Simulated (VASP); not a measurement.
Here is a VASP 6.6.1 calculation.

File INCAR:

```
PREC = Accurate
ENCUT = 600
EDIFF = 1E-6
ISMEAR = 0
SIGMA = 0.2
LREAL = F
LASPH = T
NELM = 120
ALGO = Normal
ISIF = 2
LWAVE = F
LCHARG = T
GGA = PE
LELF = T
LVHAR = T
NBANDS = 23
GGA_COMPAT = F
```

File KPOINTS:

```
Automatic mesh
0
Gamma
  4 4 4
```

The input POSCAR:

```
Si4C3
1.0
   -2.6376200542      2.6376200542      2.6376200542
    2.6376200542     -2.6376200542      2.6376200542
    2.6376200542      2.6376200542     -2.6376200542
Si C
4 3
Direct
    0.5000000000      0.5000000000      0.5000000000
    0.0000000000      0.0000000000      0.5000000000
    0.0000000000      0.5000000000      0.0000000000
    0.5000000000      0.0000000000      0.0000000000
    0.0000000000      0.5000000000      0.5000000000
    0.5000000000      0.0000000000      0.5000000000
    0.5000000000      0.5000000000      0.0000000000
```

Potentials or basis: VASP PAW PBE potentials, release 64 (Si, C).

Launch:

```console
$ cat potpaw_PBE.64/Si/POTCAR potpaw_PBE.64/C/POTCAR > POTCAR
$ mpirun -np 1 vasp_std > vasp.out
```

(1) Estimate the band gap on the k mesh.

(2) Estimate the pressure.

Results:

(1) zero (bands 14 and 15 overlap by 2.29 eV).

(2) -0.1 GPa.

Caveat: the k points lie up to 0.42 Å⁻¹ apart, too coarse for converged energies and pressures of a metal.

The PBE single point behind this (7 atoms in its input) took 17 s on one MPI rank of Intel Xeon 8481C. The host was shared, so the time is rough.
